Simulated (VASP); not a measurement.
# AlP (F-43m) in VASP: notebook

AlP is run at these levels: PBEsol; tasks: single point, relaxation of cell and atoms.

Program: VASP 6.6.1. These are calculated values, not measurements. Logs are shortened: lines on timing, memory, paths and dates and some standing lists are left out, and cuts for length are marked.

## Step 1: The cell of the first run

It takes space group F-43m (No. 216, cubic). The conventional cell has a = 5.423 Å, b = 5.423 Å, c = 5.423 Å, α = 90.00°, β = 90.00°, γ = 90.00°. Within 3.1 Å of Al (site symmetry -43m) lie 4 P at 2.35 Å. Within 3.1 Å of P (site symmetry -43m) lie 4 Al at 2.35 Å.

## Step 2: Single point, PBEsol

INCAR

```
SYSTEM = AlP
PREC = Accurate ; ENCUT = 500
EDIFF = 1E-6 ; ISMEAR = 0
SIGMA = 0.1 ; LREAL = .False.
LASPH = .True. ; NELM = 120
ALGO = Normal ; ISIF = 2
LWAVE = .False. ; LCHARG = .True.
GGA = PS ; LELF = .True.
LVHAR = .True. ; NBANDS = 11
GGA_COMPAT = .False.
```

KPOINTS

```
regular mesh
0
Gamma
  6 6 6
  0 0 0
```

POSCAR

```
AlP
1.0
    0.0000000000      2.7114245977      2.7114245977
    2.7114245977      0.0000000000      2.7114245977
    2.7114245977      2.7114245977      0.0000000000
Al P
1 1
Direct
    0.0000000000      0.0000000000      0.0000000000
    0.2500000000      0.2500000000      0.2500000000
```

Potentials or basis: VASP PAW PBE potentials, release 64 (Al, P).

Run with:

```sh
cat potpaw_PBE.64/Al/POTCAR potpaw_PBE.64/P/POTCAR > POTCAR
mpirun -np 1 vasp_std > vasp.out
```

OUTCAR:

```text
SYSTEM = AlP
   PREC = Accurate
   ENCUT = 500
   EDIFF = 1E-6
   ISMEAR = 0
   LREAL = .False.
   LASPH = .True.
   NELM = 120
   ISIF = 2
   GGA = PS

 ion  position               nearest neighbor table
   1  0.000  0.000  0.000-   2 2.35   2 2.35   2 2.35   2 2.35
   2  0.250  0.250  0.250-   1 2.35   1 2.35   1 2.35   1 2.35

  LATTYP: Found a face centered cubic cell.
 ALAT       =     5.4228491954

  Lattice vectors:

 A1 = (   0.0000000000,   2.7114245977,   2.7114245977)
 A2 = (   2.7114245977,   0.0000000000,   2.7114245977)
 A3 = (   2.7114245977,   2.7114245977,   0.0000000000)

Analysis of symmetry for initial positions (statically):
=====================================================================
 Subroutine PRICEL returns:
 Original cell was already a primitive cell.

 Routine SETGRP: Setting up the symmetry group for a
 face centered cubic supercell.

 Subroutine GETGRP returns: Found 24 space group operations
 (whereof 24 operations were pure point group operations)
 out of a pool of 48 trial point group operations.

The static configuration has the point symmetry T_d .

Analysis of symmetry for dynamics (positions and initial velocities):
=====================================================================
 Subroutine PRICEL returns:
 Original cell was already a primitive cell.

 Routine SETGRP: Setting up the symmetry group for a
 face centered cubic supercell.

 Subroutine GETGRP returns: Found 24 space group operations
 (whereof 24 operations were pure point group operations)
 out of a pool of 48 trial point group operations.

The dynamic configuration has the point symmetry T_d .

 Subroutine INISYM returns: Found 24 space group operations
 (whereof 24 operations are pure point group operations),
 and found     1 'primitive' translations

----------------------------------------------------------------------------------------

                                     Primitive cell

  volume of cell :      39.8678

  direct lattice vectors                    reciprocal lattice vectors
     0.000000000  2.711424598  2.711424598    -0.184404907  0.184404907  0.184404907
     2.711424598  0.000000000  2.711424598     0.184404907 -0.184404907  0.184404907
     2.711424598  2.711424598  0.000000000     0.184404907  0.184404907 -0.184404907

  length of vectors
     3.834533439  3.834533439  3.834533439     0.319398668  0.319398668  0.319398668

  position of ions in fractional coordinates (direct lattice)
[... 70 lines left out ...]
   EDIFF  = 0.1E-05   stopping-criterion for ELM
   LREAL  =      F    real-space projection
[... 7 lines left out ...]
   TEBEG  =    0.0;   TEEND  =   0.0 temperature during run
   PSTRESS=    0.0 pullay stress
   NELECT =       8.0000    total number of electrons
   NUPDOWN=      -1.0000    fix difference up-down
   EMIN   =  10.00;   EMAX   =-10.00  energy-range for DOS
   EFERMI =   0.00;   METHOD = LEGACY
   ISMEAR =     0;   SIGMA  =   0.10  broadening in eV -4-tet -1-fermi 0-gaus
   EFERMI_NEDOS =   21; number of points for ismear=-14 and -15
   IALGO  =     38    algorithm
   IMIX   =      4    mixing-type and parameters
     AMIX     =   0.40;   BMIX     =  1.00
     AMIX_MAG =   1.60;   BMIX_MAG =  1.00
  volume/ion in A,a.u.               =      19.93       134.52
  Fermi-wavevector in a.u.,A,eV,Ry     =   0.958438  1.811185 12.498355  0.918603
  Thomas-Fermi vector in A             =   2.087545
   LORBIT       =      0    0 simple, 1 ext, 2 COOP (PROOUT), +10 PAW based schemes
   GGA     = PS    functional components
   LHFCALC =     F    Hartree Fock is set to
   AEXX    =    0.0000 exact exchange contribution
   IVDW    =     0    specifies the selected vdW correction
   LEPSILON=     F    determine dielectric tensor
   LRPA    =     F    only Hartree local field effects (RPA)
 non-spin polarized calculation
 Gauss-broadening in eV      SIGMA  =   0.10
  energy-cutoff  :      500.00
  volume of cell :       39.87
 maximum number of plane-waves:      1020
   NGX = 13   NGY = 13   NGZ = 13

 number of electron       8.0000000 magnetization

 Free energy of the ion-electron system (eV)
  ---------------------------------------------------
  ext. energy  EPLUGINS =         0.00000000
  ---------------------------------------------------
  free energy    TOTEN  =       -10.97842521 eV

  energy without entropy =      -10.97842521  energy(sigma->0) =      -10.97842521

 E-fermi :   5.1575     XC(G=0):  -9.4420

 val. band max:        4.7300510218   @ k =   0.0000   0.0000   0.0000
 cond. band min:       6.1234692538   @ k =   0.5000   0.5000   0.0000
 fundamental gap:      1.3934182320
 Fermi energy:         5.1574881924

 k-point     1 :       0.0000    0.0000    0.0000
  band No.  band energies     occupation
      1      -6.9180      2.00000
      2       4.7301      2.00000
      3       4.7301      2.00000
      4       4.7301      2.00000
      5       8.1051      0.00000
      6       9.2670      0.00000
      7       9.2670      0.00000
      8       9.2670      0.00000
      9      13.5532      0.00000
     10      13.5532      0.00000
     11      14.9684      0.00000
[... 197 lines left out ...]
 k-point    16 :      -0.3333    0.5000    0.1667
  band No.  band energies     occupation
      1      -4.4354      2.00000
      2      -0.3984      2.00000
      3       1.7080      2.00000
      4       1.9525      2.00000
      5       7.9259      0.00000
      6       8.9922      0.00000
      7      12.3858      0.00000
      8      12.7659      0.00000
      9      16.0548      0.00000
     10      16.8018      0.00000
     11      18.0692      0.00000

------------------------ aborting loop because EDIFF is reached ----------------------------------------

  FORCE on cell =-STRESS in cart. coord.  units (eV):
  Direction    XX          YY          ZZ          XY          YZ          ZX
  --------------------------------------------------------------------------------------
  -------------------------------------------------------------------------------------
  Total        0.6193319      0.6193319      0.6193319      0.0000000      0.0000000      0.0000000
  in kB       24.8892282     24.8892282     24.8892282      0.0000000      0.0000000      0.0000000
  external PRESSURE =      24.8892282 kB  Pullay stress =       0.0000000 kB

 VOLUME and BASIS-vectors are now :
 -----------------------------------------------------------------------------
  energy-cutoff  :      500.00
  volume of cell :       39.87
      direct lattice vectors                 reciprocal lattice vectors
     0.000000000  2.711424598  2.711424598    -0.184404907  0.184404907  0.184404907
     2.711424598  0.000000000  2.711424598     0.184404907 -0.184404907  0.184404907
     2.711424598  2.711424598  0.000000000     0.184404907  0.184404907 -0.184404907

 POSITION                                       TOTAL-FORCE (eV/Angst)
 -----------------------------------------------------------------------------------
      0.00000      0.00000      0.00000         0.000000      0.000000      0.000000
      1.35571      1.35571      1.35571        -0.000000     -0.000000     -0.000000
 -----------------------------------------------------------------------------------
    total drift:                                0.000000      0.000000      0.000000

  FREE ENERGIE OF THE ION-ELECTRON SYSTEM (eV)
  ---------------------------------------------------
  free  energy   TOTEN  =       -10.9784252081 eV

  energy  without entropy=      -10.9784252080  energy(sigma->0) =      -10.97842521
```

OSZICAR:

```text
N       E                     dE             d eps       ncg     rms          rms(c)
DAV:   1     0.105341812115E+02    0.10534E+02   -0.31441E+03   360   0.536E+02
DAV:   2    -0.105321469839E+02   -0.21066E+02   -0.19657E+02   450   0.883E+01
DAV:   3    -0.113510384358E+02   -0.81889E+00   -0.81687E+00   458   0.168E+01
DAV:   4    -0.113583537433E+02   -0.73153E-02   -0.73142E-02   410   0.188E+00
DAV:   5    -0.113584825779E+02   -0.12883E-03   -0.12883E-03   443   0.252E-01    0.448E+00
DAV:   6    -0.110384037368E+02    0.32008E+00   -0.57621E-01   400   0.282E+00    0.278E+00
DAV:   7    -0.109809244809E+02    0.57479E-01   -0.21815E-01   426   0.186E+00    0.131E+00
DAV:   8    -0.109784748519E+02    0.24496E-02   -0.14379E-02   419   0.575E-01    0.169E-01
DAV:   9    -0.109783734567E+02    0.10140E-03   -0.81974E-04   417   0.150E-01    0.630E-02
DAV:  10    -0.109784202222E+02   -0.46765E-04   -0.66486E-05   406   0.431E-02    0.136E-02
DAV:  11    -0.109784249260E+02   -0.47038E-05   -0.81520E-06   451   0.156E-02    0.116E-02
DAV:  12    -0.109784252081E+02   -0.28207E-06   -0.11103E-06   276   0.494E-03
   1 F= -.10978425E+02 E0= -.10978425E+02  d E =-.910782E-11
```

Run time: 17 s. Hardware: 1 thread of Intel Xeon 8259CL, shared host; peak memory 0.15 GiB.

Results:

| Property | Result |
| --- | --- |
| Free energy | -10.9784 eV |
| Pressure | 2.5 GPa |
| Band gap on the k mesh | 1.39 eV (least direct gap 3.38 eV) |

Caveat: the PAW data sets were made with another functional, which shifts forces and pressure a little.

## Step 3: Single point, PBEsol

This run uses another cell than the first one, of 20.45 Å³/atom.

INCAR

```
SYSTEM = AlP
PREC = Accurate ; ENCUT = 500
EDIFF = 1E-6 ; ISMEAR = 0
SIGMA = 0.02 ; LREAL = .FALSE.
LASPH = .TRUE. ; NELM = 120
ALGO = Normal ; ISIF = 2
LWAVE = .FALSE. ; LCHARG = .FALSE.
GGA = PS ; NBANDS = 11
GGA_COMPAT = .FALSE.
```

KPOINTS

```
Automatic mesh
0
G
  10 10 10
  0 0 0
```

POSCAR

```
AlP
1.0
    0.0000000000      2.7348432858      2.7348432858
    2.7348432858      0.0000000000      2.7348432858
    2.7348432858      2.7348432858      0.0000000000
Al P
1 1
Direct
    0.0000000000      0.0000000000      0.0000000000
    0.2500000000      0.2500000000      0.2500000000
```

Potentials or basis: VASP PAW PBE potentials, release 64 (Al, P).

Run with:

```sh
cat potpaw_PBE.64/Al/POTCAR potpaw_PBE.64/P/POTCAR > POTCAR
mpirun -np 1 vasp_std > vasp.out
```

Run time: 32 s. Hardware: 1 thread of Intel Xeon 8259CL, shared host; peak memory 0.16 GiB.

The run converged. Its results:

| Property | Result |
| --- | --- |
| Free energy | -10.9961 eV |
| Pressure | 0.1 GPa |
| Band gap on the k mesh | 1.45 eV (least direct gap 3.16 eV) |

Levels at points of the mesh, in eV from the valence-band top:
```tsv
k point	band 2	band 3	band 4	band 5	band 6	band 7
(0.00, 0.00, 0.00)	0.00	0.00	0.00	3.16	4.51	4.51
(0.50, 0.00, 0.00)	-5.56	-0.76	-0.76	2.71	4.75	4.75
(0.50, 0.50, 0.00)	-5.32	-2.11	-2.11	1.45	2.37	10.95
```

Caveat: the PAW data sets were made with another functional, which shifts forces and pressure a little. A k mesh can miss the band edges.

(Continued in part 2 of 2.)
